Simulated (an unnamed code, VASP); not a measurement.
# C: VASP beside the unnamed code

```
CELL_PARAMETERS angstrom
2.43400 0.00000 0.00000
-1.21700 2.10791 0.00000
0.00000 0.00000 11.88210
ATOMIC_POSITIONS crystal
C 0.00000 0.00000 0.18686
C 0.00000 0.00000 0.68686
C 0.00000 0.00000 0.31314
C 0.00000 0.00000 0.81314
C 0.33333 0.66667 0.52077
C 0.66667 0.33333 0.02077
C 0.33333 0.66667 0.97923
C 0.66667 0.33333 0.47923
C 0.33333 0.66667 0.64506
C 0.66667 0.33333 0.14506
C 0.33333 0.66667 0.85494
C 0.66667 0.33333 0.35494
```

Alike in both runs: task single point; functional LDA; k mesh 12 × 12 × 2; occupations gaussian, width 0.05 eV; no spin polarisation.

```csv
,VASP,unnamed code
version,VASP 6.6.1,unnamed code
potentials or method,"VASP PAW LDA potentials, release 64 (C), cutoff 520 eV","scalar-relativistic, plane waves, PAW"
valence electrons in the cell,48,48
```

VASP gave:

| Quantity | Value |
| --- | --- |
| gap on the k mesh at the Fermi level (eV) | 4.63 |
| least direct gap on the mesh (eV) | 5.48 |
| rms of the force components (eV/Å) | 0.046 |

**Question.** Which values does the unnamed code return?

**Answer.** gap on the k mesh at the Fermi level (eV): 4.65; least direct gap on the mesh (eV): 5.48; rms of the force components (eV/Å): 0.044.

LDA's correlation is that of Perdew and Zunger in VASP and of Perdew and Wang (1992) in the unnamed code. Atom by atom the forces differ by 0.001 eV/Å (rms over components).

Time and hardware:

- unnamed code: 5.7 s of wall time on 2 threads of an Arm Neoverse N1, started by `dft run input.yaml --threads 2 --pin off --max-ram 4096MiB --backend cpu --events-out ev --progress --plain --runs-dir out`.

Each time is that of a single run on a shared host, so it is rough. A time includes anything else that the run computed. The unnamed code was a development build. These times show the scale of the cost.
